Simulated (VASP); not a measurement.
# ZrO2 (Fm-3m) in VASP: settings compared, part 2 of 2

VASP 6.6.1. The steps go on from the part before.

**3. Single point, r2SCAN, non-collinear spin, zero start, spin-orbit coupling (strain -4.0%)**

POSCAR reads:

```
ZrO2
1.0
    0.0000000000      2.4429250423      2.4429250423
    2.4429250423      0.0000000000      2.4429250423
    2.4429250423      2.4429250423      0.0000000000
Zr O
1 2
Direct
    0.0000000000      0.0000000000      0.0000000000
    0.2500000000      0.2500000000      0.2500000000
    0.7500000000      0.7500000000      0.7500000000
```

INCAR.step1 reads:

```
  ALGO = Normal
  EDIFF = 1E-5
  ENCUT = 660
  GGA = PE
  GGA_COMPAT = F
  ISMEAR = 0
  LASPH = T
  LCHARG = F
  LMAXMIX = 4
  LREAL = F
  LSORBIT = T
  LWAVE = T
  MAGMOM = 0 0 0 0 0 0 0 0 0
  NBANDS = 37
  NELM = 200
  PREC = Accurate
  SIGMA = 0.01
```

INCAR.step2 reads:

```
  ALGO = Normal
  EDIFF = 1E-6
  ENCUT = 660
  GGA_COMPAT = F
  ISIF = 2
  ISMEAR = 0
  ISTART = 1
  LASPH = T
  LCHARG = F
  LMAXMIX = 4
  LMIXTAU = T
  LORBIT = 11
  LORBMOM = T
  LREAL = F
  LSORBIT = T
  LWAVE = F
  MAGMOM = 0 0 0 0 0 0 0 0 0
  METAGGA = R2SCAN
  NBANDS = 37
  NELM = 200
  PREC = Accurate
  SIGMA = 0.01
```

KPOINTS reads:

```
k-points
0
Gamma
  8 8 8
```

Potentials or basis: VASP PAW PBE potentials, release 64 (Zr_sv, O).

Run with:

```sh
$ cat potpaw_PBE.64/Zr_sv/POTCAR potpaw_PBE.64/O/POTCAR > POTCAR
$ cp INCAR.step1 INCAR
$ mpirun -np 1 vasp_ncl > vasp.out
$ cp INCAR.step2 INCAR
$ mpirun -np 1 vasp_ncl > vasp.out
```

OUTCAR:

```text
EDIFF = 1E-6
   ENCUT = 660
   ISIF = 2
   ISMEAR = 0
   ISTART = 1
   LASPH = T
   LORBIT = 11
   LREAL = F
   LSORBIT = T
   METAGGA = R2SCAN
   NELM = 200
   PREC = Accurate

 ion  position               nearest neighbor table
   1  0.000  0.000  0.000-   3 2.12   3 2.12   3 2.12   2 2.12   3 2.12   2 2.12   2 2.12   2 2.12

   2  0.250  0.250  0.250-   1 2.12   1 2.12   1 2.12   1 2.12
   3  0.750  0.750  0.750-   1 2.12   1 2.12   1 2.12   1 2.12

  LATTYP: Found a face centered cubic cell.
 ALAT       =     4.8858500846

  Lattice vectors:

 A1 = (   0.0000000000,   2.4429250423,   2.4429250423)
 A2 = (   2.4429250423,   0.0000000000,   2.4429250423)
 A3 = (   2.4429250423,   2.4429250423,   0.0000000000)

Analysis of symmetry for initial positions (statically):
=====================================================================
 Subroutine PRICEL returns:
 Original cell was already a primitive cell.

 Routine SETGRP: Setting up the symmetry group for a
 face centered cubic supercell.

 Subroutine GETGRP returns: Found 48 space group operations
 (whereof 48 operations were pure point group operations)
 out of a pool of 48 trial point group operations.

The static configuration has the point symmetry O_h .

Analysis of symmetry for dynamics (positions and initial velocities):
=====================================================================
 Subroutine PRICEL returns:
 Original cell was already a primitive cell.

 Routine SETGRP: Setting up the symmetry group for a
 face centered cubic supercell.

 Subroutine GETGRP returns: Found 48 space group operations
 (whereof 48 operations were pure point group operations)
 out of a pool of 48 trial point group operations.

The dynamic configuration has the point symmetry O_h .

Analysis of structural, dynamic, and magnetic symmetry:
=====================================================================
 Subroutine PRICEL returns:
 Original cell was already a primitive cell.

 Routine SETGRP: Setting up the symmetry group for a
 face centered cubic supercell.

 Subroutine GETGRP returns: Found 48 space group operations
 (whereof 48 operations were pure point group operations)
 out of a pool of 48 trial point group operations.

The overall configuration has the point symmetry O_h .

 Subroutine INISYM returns: Found 48 space group operations
 (whereof 48 operations are pure point group operations),
 and found     1 'primitive' translations

----------------------------------------------------------------------------------------

                                     Primitive cell

  volume of cell :      29.1582

  direct lattice vectors                    reciprocal lattice vectors
     0.000000000  2.442925042  2.442925042    -0.204672674  0.204672674  0.204672674
     2.442925042  0.000000000  2.442925042     0.204672674 -0.204672674  0.204672674
     2.442925042  2.442925042  0.000000000     0.204672674  0.204672674 -0.204672674

  length of vectors
     3.454817727  3.454817727  3.454817727     0.354503470  0.354503470  0.354503470
[... 1085 lines left out ...]

  FORCE on cell =-STRESS in cart. coord.  units (eV):
  Direction    XX          YY          ZZ          XY          YZ          ZX
  --------------------------------------------------------------------------------------
  -------------------------------------------------------------------------------------
  Total        7.4322013      7.4322013      7.4322013      0.0000000      0.0000000     -0.0000000
  in kB      408.3829709    408.3829709    408.3829709      0.0000000      0.0000000     -0.0000000
  external PRESSURE =     408.3829709 kB  Pullay stress =       0.0000000 kB

 VOLUME and BASIS-vectors are now :
 -----------------------------------------------------------------------------
  energy-cutoff  :      660.00
  volume of cell :       29.16
      direct lattice vectors                 reciprocal lattice vectors
     0.000000000  2.442925042  2.442925042    -0.204672674  0.204672674  0.204672674
     2.442925042  0.000000000  2.442925042     0.204672674 -0.204672674  0.204672674
     2.442925042  2.442925042  0.000000000     0.204672674  0.204672674 -0.204672674

 POSITION                                       TOTAL-FORCE (eV/Angst)
 -----------------------------------------------------------------------------------
      0.00000      0.00000      0.00000         0.000000      0.000000      0.000000
      1.22146      1.22146      1.22146        -0.000000     -0.000000     -0.000000
      3.66439      3.66439      3.66439        -0.000000     -0.000000      0.000000
 -----------------------------------------------------------------------------------
    total drift:                                0.000000      0.000000      0.000000

  FREE ENERGIE OF THE ION-ELECTRON SYSTEM (eV)
  ---------------------------------------------------
  free  energy   TOTEN  =       -45.4802993391 eV

  energy  without entropy=      -45.4802993391  energy(sigma->0) =      -45.48029934

 orbital moment (x)

 # of ion     p       d       tot
 ----------------------------------------
  1         0.000   0.000   0.000
  2         0.000   0.000   0.000
  3         0.000   0.000   0.000
 ----------------------------------------
            0.000   0.000   0.000

 orbital moment (y)

 # of ion     p       d       tot
 ----------------------------------------
  1         0.000   0.000   0.000
  2         0.000   0.000   0.000
  3        -0.000   0.000  -0.000
 ----------------------------------------
           -0.000   0.000  -0.000

 orbital moment (z)

 # of ion     p       d       tot
 ----------------------------------------
  1         0.000   0.000   0.000
  2         0.000   0.000   0.000
  3         0.000   0.000   0.000
 ----------------------------------------
            0.000   0.000   0.000

 Spin-Orbit-Coupling matrix elements

 Ion:    1  E_soc:     -0.1260294
 l=   1
     0.0000000    -0.0207318    -0.0207318
    -0.0207318     0.0000000    -0.0207318
    -0.0207318    -0.0207318     0.0000000
 l=   2
     0.0000000    -0.0000648     0.0000000    -0.0000648    -0.0002083
    -0.0000648     0.0000000    -0.0001562    -0.0000648    -0.0000521
     0.0000000    -0.0001562     0.0000000    -0.0001562     0.0000000
    -0.0000648    -0.0000648    -0.0001562     0.0000000    -0.0000521
    -0.0002083    -0.0000521     0.0000000    -0.0000521     0.0000000
 l=   3
     0.0000000     0.0000000     0.0000000     0.0000000     0.0000000     0.0000000     0.0000000
     0.0000000     0.0000000     0.0000000     0.0000000     0.0000000     0.0000000     0.0000000
     0.0000000     0.0000000     0.0000000     0.0000000     0.0000000     0.0000000     0.0000000
     0.0000000     0.0000000     0.0000000     0.0000000     0.0000000     0.0000000     0.0000000
[... 29 lines left out ...]
 l=   2
     0.0000000     0.0000000     0.0000000     0.0000000     0.0000000
     0.0000000     0.0000000     0.0000000     0.0000000     0.0000000
     0.0000000     0.0000000     0.0000000     0.0000000     0.0000000
     0.0000000     0.0000000     0.0000000     0.0000000     0.0000000
     0.0000000     0.0000000     0.0000000     0.0000000     0.0000000
 l=   3
     0.0000000     0.0000000     0.0000000     0.0000000     0.0000000     0.0000000     0.0000000
     0.0000000     0.0000000     0.0000000     0.0000000     0.0000000     0.0000000     0.0000000
     0.0000000     0.0000000     0.0000000     0.0000000     0.0000000     0.0000000     0.0000000
     0.0000000     0.0000000     0.0000000     0.0000000     0.0000000     0.0000000     0.0000000
     0.0000000     0.0000000     0.0000000     0.0000000     0.0000000     0.0000000     0.0000000
     0.0000000     0.0000000     0.0000000     0.0000000     0.0000000     0.0000000     0.0000000
     0.0000000     0.0000000     0.0000000     0.0000000     0.0000000     0.0000000     0.0000000

 total charge

# of ion       s       p       d       tot
------------------------------------------
    1        2.186   6.094   1.414   9.694
    2        1.576   3.651   0.000   5.226
    3        1.576   3.651   0.000   5.226
--------------------------------------------------
tot          5.337  13.395   1.414  20.146

 magnetization (x)

# of ion       s       p       d       tot
------------------------------------------
    1        0.000   0.000   0.000   0.000
    2        0.000  -0.000   0.000  -0.000
    3        0.000  -0.000   0.000  -0.000
--------------------------------------------------
tot          0.000  -0.000   0.000  -0.000

 magnetization (y)

# of ion       s       p       d       tot
------------------------------------------
    1       -0.000   0.000   0.000  -0.000
    2        0.000  -0.000   0.000  -0.000
    3        0.000   0.000   0.000   0.000
--------------------------------------------------
tot         -0.000  -0.000   0.000  -0.000

 magnetization (z)

# of ion       s       p       d       tot
------------------------------------------
    1        0.000   0.000  -0.000   0.000
    2        0.000   0.000   0.000   0.000
    3        0.000   0.000   0.000   0.000
--------------------------------------------------
tot          0.000   0.000  -0.000   0.000
```

It took 15 min on 1 thread of Oxide Virtual Turin-like, shared host; peak memory 0.32 GiB.

What came out:

| Property | Result |
| --- | --- |
| Free energy | -45.4803 eV |
| Pressure | 40.8 GPa |
| Net moment | 0.00 μB per cell |
| Valence electrons inside the program's atomic spheres | Zr 9.69; O 5.23 |

Moments on the atoms (μB; x, y, z):
```
Zr  0.00 0.00 0.00
O   0.00 0.00 0.00
O   0.00 0.00 0.00
```

Caveat: the cell differs from its parent crystal (strain -4.0%); the cell stands under pressure; the PAW data sets were made with another functional, which shifts forces and pressure a little.

**4. Single point, r2SCAN, non-collinear spin, zero start, spin-orbit coupling (strain -3.0%)**

POSCAR reads:

```
ZrO2
1.0
    0.0000000000      2.4683721782      2.4683721782
    2.4683721782      0.0000000000      2.4683721782
    2.4683721782      2.4683721782      0.0000000000
Zr O
1 2
Direct
    0.0000000000      0.0000000000      0.0000000000
    0.2500000000      0.2500000000      0.2500000000
    0.7500000000      0.7500000000      0.7500000000
```

INCAR.step1 reads:

```
ALGO = Normal ; EDIFF = 1E-5
ENCUT = 660 ; GGA = PE
GGA_COMPAT = F ; ISMEAR = 0
LASPH = T ; LCHARG = F
LMAXMIX = 4 ; LREAL = F
LSORBIT = T ; LWAVE = T
MAGMOM = 0 0 0 0 0 0 0 0 0 ; NBANDS = 37
NELM = 200 ; PREC = Accurate
SIGMA = 0.01
```

INCAR.step2 reads:

```
ALGO = Normal ; EDIFF = 1E-6
ENCUT = 660 ; GGA_COMPAT = F
ISIF = 2 ; ISMEAR = 0
ISTART = 1 ; LASPH = T
LCHARG = F ; LMAXMIX = 4
LMIXTAU = T ; LORBIT = 11
LORBMOM = T ; LREAL = F
LSORBIT = T ; LWAVE = F
MAGMOM = 0 0 0 0 0 0 0 0 0 ; METAGGA = R2SCAN
NBANDS = 37 ; NELM = 200
PREC = Accurate ; SIGMA = 0.01
```

KPOINTS is that of step 3.

Run with:

```sh
$ cat potpaw_PBE.64/Zr_sv/POTCAR potpaw_PBE.64/O/POTCAR > POTCAR
$ cp INCAR.step1 INCAR
$ mpirun -np 1 vasp_ncl > vasp.out
$ cp INCAR.step2 INCAR
$ mpirun -np 1 vasp_ncl > vasp.out
```

It took 17 min on 1 thread of Oxide Virtual Turin-like, shared host; peak memory 0.32 GiB.

Results (log left out):

```yaml
Free_energy: -45.6822 eV
Pressure: 28.6 GPa
Net_moment: 0.00 μB per cell
Valence_electrons_inside_the_program's_atomic_spheres: Zr 9.63; O 5.20
```

Moments on the atoms (μB; x, y, z):
```
Zr  0.00 0.00 0.00
O   0.00 0.00 0.00
O   0.00 0.00 0.00
```

Caveat: the cell differs from its parent crystal (strain -3.0%); the cell stands under pressure; the PAW data sets were made with another functional, which shifts forces and pressure a little.

**5. Summary**

```tsv
level	spin	cell	k mesh	cutoff (eV)	grid for exact exchange (PRECFOCK)	share of exact exchange	screening parameter	pressure (GPa)	moment (μB)
HSE06	off	a = 3.599 Å, angles 60.0°, 3 atoms	6 × 6 × 6	520	Normal	0.25	0.2079 1/Å	-2.5	-
r2SCAN	non-collinear, zero start, SOC	a = 3.455 Å, angles 60.0°, 3 atoms	8 × 8 × 8	660	-	-	-	40.8	0.00
r2SCAN	non-collinear, zero start, SOC	a = 3.491 Å, angles 60.0°, 3 atoms	8 × 8 × 8	660	-	-	-	28.6	0.00
```

Alike in all rows: task single point; potentials or basis VASP PAW PBE potentials, release 64 (Zr_sv, O); smearing gaussian 0.01 eV.

Caveats: the PAW data sets were made with another functional, which shifts forces and pressure a little; the cell stands under pressure (at least some runs).

Absolute energies hang on the potentials; compare differences alone.
